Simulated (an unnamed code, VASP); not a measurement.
## WC in VASP and in the unnamed code

File INCAR:

```
PREC = Accurate
ENCUT = 600
EDIFF = 1E-6
ISMEAR = -1
SIGMA = 0.05
LREAL = False
LASPH = True
NELM = 60
ALGO = Normal
ISIF = 3
LWAVE = False
LCHARG = False
GGA = RE
IVDW = 13
IBRION = 2
NSW = 60
EDIFFG = -0.01
```

KPOINTS

```
regular mesh
0
Gamma
  10 10 6
```

POSCAR

```
WC
1.0
    1.6403461100     -2.1180379000      0.0000000000
    1.6403461100      2.1180379000      0.0000000000
    0.0000000000      0.0000000000      4.3094211000
W C
1 1
Direct
    0.5000000000      0.5000000000      0.5000000000
    0.0000000000      0.0000000000      0.0000000000
```

input.yaml

```yaml
crystal:
  lattice:
    - [1.64034611, -2.1180379, 0.0]
    - [1.64034611, 2.1180379, 0.0]
    - [0.0, 0.0, 4.3094211]
  atoms:
    - { symbol: W, position: [0.5, 0.5, 0.5] }
    - { symbol: C, position: [0.0, 0.0, 0.0] }
hamiltonian:
  xc: revpbe
  pseudopotentials: { kind: paw }
  dispersion: d4
kpoints:
  mp_grid: { grid: [10, 10, 6] }
scf:
  occupations: { method: fermi_dirac, width: 0.05 }
output:
  forces: true
  stress: true
  eigenvalues: true
  write_density: true
  write_potential: true
  elf: true
  volumetric_format: npy
relax:
  f_tol: 0.01
  max_steps: 40
  cell: { stress_tol: 0.05 }
```

Alike in both runs: task relaxation of cell and atoms; functional revPBE; dispersion D4; k mesh 10 × 10 × 6; occupations fermi-dirac, width 0.05 eV; no spin polarisation.

|  | VASP | unnamed code |
| --- | --- | --- |
| version | VASP 6.6.1 | unnamed code |
| potentials or method | VASP PAW PBE potentials, release 64 (W_sv, C) | unnamed-code PAW |
| plane-wave cutoff (eV) | 600 | 420 |
| valence electrons in the cell | 18 | 18 |

The unnamed code gave:

```
gap on the k mesh at the Fermi level, each at its own relaxed structure (eV) : none
relaxed volume (Å³/atom)                                                     : 11.30
relaxed cell length with the largest relative difference (Å)                 : 2.947
```

Question: Which values does VASP return?

Answer: gap on the k mesh at the Fermi level, each at its own relaxed structure (eV): none; relaxed volume (Å³/atom): 11.32; relaxed cell length with the largest relative difference (Å): 2.950.

VASP's potentials were made for PBE, not for revPBE. A gap of «none» marks a metal or a gap that the smearing closes.

Spin-orbit coupling is off throughout. Noted on VASP's run: the volume moved by over 15 %. Noted on the unnamed code's run: the volume moved by over 15 %; the plane-wave basis is chosen anew once the cell has moved, so the energies of steps on either side of that aren't comparable.

How long it took:

|  | VASP | unnamed code |
| --- | --- | --- |
| wall time | not given | 31 s |
| run on | 1 core | 2 threads |
| processor | Intel Xeon 6975P-C (Granite Rapids) | Arm Neoverse V1 |
| launch command | `mpirun -np 1 vasp_std > vasp.out` | `dft run input.yaml --threads 2 --pin off --max-ram 5632MiB --backend cpu --events-out ev --progress --plain --runs-dir out` |

Each run was timed once on a host shared with other jobs, which can slow it. The unnamed code's time covers its whole relaxation, of 17 steps. The unnamed code was a development build.
